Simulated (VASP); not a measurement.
Write the native input for VASP 6.6.1 that does the following.

```yaml
Task: single point
Functional: LDA
Potentials_or_basis: VASP PAW LDA potentials, release 64 (Si)
Cutoff: 500 eV
k_mesh: 10 × 10 × 10
Occupations: gaussian, width 0.02 eV
Spin: no spin polarisation
Dipole_correction: no
Further_INCAR_settings: ALGO = Normal; EDIFF = 1e-06; NBANDS = 11
```

The structure of Si lies in POSCAR:

```
Si
1.0
    0.0000000000      2.6740330731      2.6740330731
    2.6740330731      0.0000000000      2.6740330731
    2.6740330731      2.6740330731      0.0000000000
Si
2
Direct
    0.0000000000      0.0000000000      0.0000000000
    0.2500000000      0.2500000000      0.2500000000
```

This cell differs from its parent crystal: strained cell.

These files were run (other wordings do the same):

INCAR

```
  PREC = Accurate
  ENCUT = 500
  EDIFF = 1E-6
  ISMEAR = 0
  SIGMA = 0.02
  LREAL = False
  LASPH = True
  NELM = 120
  ALGO = Normal
  ISIF = 2
  LWAVE = False
  LCHARG = True
  GGA = CA
  LELF = True
  LVHAR = True
  NBANDS = 11
  GGA_COMPAT = False
```

KPOINTS

```
Automatic mesh
0
Gamma
  10 10 10
```

Potentials or basis: VASP PAW LDA potentials, release 64 (Si).

The run is started by

```bash
$ cat potpaw_LDA.64/Si/POTCAR > POTCAR
$ mpirun -np 1 vasp_std > vasp.out
```

It gave:

```
Pressure               : 3.2 GPa
Band gap on the k mesh : 0.40 eV (least direct gap 2.54 eV)
```

Caveat: the cell differs from its parent crystal (strained cell); the cell stands under pressure.

It took 13 s on 1 thread of Intel Xeon 8481C (shared host), peak memory 0.14 GiB.
